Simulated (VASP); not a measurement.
Crystal: CdSe.

```
Cd Se
1.0
     4.30222    0.00000    0.00000
    -2.15111    3.72584    0.00000
     0.00000    0.00000    7.02077
Cd Se
2 2
Direct
  0.33333 0.66667 0.00013
  0.66667 0.33333 0.50013
  0.33333 0.66667 0.37587
  0.66667 0.33333 0.87587
```

Base run:

| Item | Value |
| --- | --- |
| Program | VASP 6.6.1 |
| Functional | PBEsol |
| Potentials or basis | VASP PAW PBE potentials, release 64 (Cd, Se) |
| Cutoff | 400 eV |
| k mesh | 6 × 6 × 4 |
| Occupations | fermi-dirac, width 0.05 eV |
| Spin | no spin polarisation |

Its results: band gap on the k mesh 0.54 eV; pressure 0.0 GPa.

Q: The run is repeated on the same cell with these changes: functional from PBEsol to r2SCAN; cutoff from 400 eV to 440 eV; k mesh from 6 × 6 × 4 to 4 × 4 × 2. What comes out?

A: Band gap on the k mesh 1.15 eV; pressure 1.6 GPa.

Several settings changed at once.

Caveats: some runs use coarse meshes; the PAW data sets were made with another functional, which shifts forces and pressure a little; semilocal functionals underestimate gaps, and a narrow one can read as zero (at least some runs).

Wall time of the runs with 4 atoms in the input: PBEsol single point, 50 s on one MPI rank of Intel Xeon 8481C; r2SCAN single point, 2 min on one MPI rank of Intel Xeon (Emerald Rapids). Launch command: `mpirun -np 1 vasp_std > vasp.out`. This isn't a like-for-like benchmark. The hosts were shared with other jobs.
